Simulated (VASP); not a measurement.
Wanted: the native input for a VASP 6.6.1 run.

```yaml
Task: single point
Functional: PBEsol
Potentials_or_basis: VASP PAW PBE potentials, release 64 (Te, Pb_d)
Cutoff: 500 eV
k_mesh: 10 × 10 × 10
Occupations: gaussian, width 0.1 eV
Spin: no spin polarisation
Dipole_correction: no
Further_INCAR_settings: ALGO = Normal; EDIFF = 1e-06; NBANDS = 17
```

The structure of TePb lies in POSCAR:

```
TePb
1.0
    4.1795082684      0.0000000000      0.0000000000
    0.0000000000      4.1795082684      0.0000000000
    0.0000000000      0.0000000000      4.1795082684
Te Pb
1 1
Direct
    0.5000000000      0.5000000000      0.5000000000
    0.0000000000      0.0000000000      0.0000000000
```

This cell differs from its parent crystal: strained.

One way to write it, as run:

INCAR

```
ALGO     = Normal         # electronic algorithm
EDIFF    = 1E-6           # SCF threshold, eV
ENCUT    = 500            # plane-wave cutoff, eV
GGA      = PS             # functional
GGA_COMPAT= False        
ISIF     = 2              # what is computed and relaxed
ISMEAR   = 0              # smearing method
LASPH    = True           # aspherical terms in the spheres
LCHARG   = False          # write CHGCAR
LREAL    = False          # projectors in reciprocal space
LWAVE    = False          # write WAVECAR
NBANDS   = 17             # bands
NELM     = 120            # most SCF steps
PREC     = Accurate       # precision mode
SIGMA    = 0.1            # smearing width, eV
```

KPOINTS

```
k-points
0
Gamma
  10 10 10
```

Potentials or basis: VASP PAW PBE potentials, release 64 (Te, Pb_d).

Command:

```bash
$ cat potpaw_PBE.64/Te/POTCAR potpaw_PBE.64/Pb_d/POTCAR > POTCAR
$ mpirun -np 1 vasp_std > vasp.out
```

It gave:

- Pressure: -6.2 GPa
- Band gap on the k mesh: zero (bands 10 and 11 overlap by 0.93 eV)

Caveat: the cell differs from its parent crystal (strained); the cell stands under tension; the PAW data sets were made with another functional, which shifts forces and pressure a little; spin-orbit coupling is left out, which moves the levels of the heavy elements.

Wall time 110 s on 1 thread of AMD EPYC 7R13, on a shared host, peak memory 0.18 GiB.
